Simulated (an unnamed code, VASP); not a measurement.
# WS2: VASP beside the unnamed code

```
S W
1.0
     6.59838   -1.51099    0.21991
     6.59838    1.51099    0.21991
    -5.34450    0.00000    5.22774
S W
4 2
Direct
  0.16701 0.16701 0.08970
  0.83299 0.83299 0.91030
  0.56650 0.56650 0.40587
  0.43350 0.43350 0.59413
  0.85789 0.85789 0.26562
  0.14211 0.14211 0.73438
```

Alike in both runs: functional PBEsol; k mesh 8 × 8 × 4; occupations gaussian, width 0.1 eV; no spin polarisation.

The unnamed code relaxed the structure, and its values are those at the end. VASP's run is a single point on that final structure, the one shown.

|  | VASP | unnamed code |
| --- | --- | --- |
| version | VASP 6.6.1 | unnamed code |
| potentials or method | VASP PAW PBE potentials, release 64 (S, W_sv) | scalar-relativistic, plane waves, PAW |
| plane-wave cutoff (eV) | 520 | 420 |
| valence electrons in the cell | 52 | 52 |

The unnamed code gave:

| Item | Value |
| --- | --- |
| gap on the k mesh at the Fermi level (eV) | none |
| pressure (GPa) | 0.1 |
| rms of the force components (eV/Å) | 0.013 |

Problem. Which values does VASP return?

Solution. gap on the k mesh at the Fermi level (eV): none; pressure (GPa): 0.2; rms of the force components (eV/Å): 0.017.

VASP's potentials were made for PBE, not for PBEsol. A gap of «none» marks a metal or a gap that the smearing closes.

Spin-orbit coupling is off throughout.

Time and hardware:

- unnamed code: 276 s of wall time on 1 thread of an Arm Neoverse V2, started by `dft run input.yaml --threads 1 --pin off --max-ram 2560MiB --backend cpu --events-out ev --progress --plain --runs-dir out`.

Each run was timed once on a shared host, so it is rough. The unnamed code's time covers its whole relaxation, of 23 steps. The unnamed code was a development build.
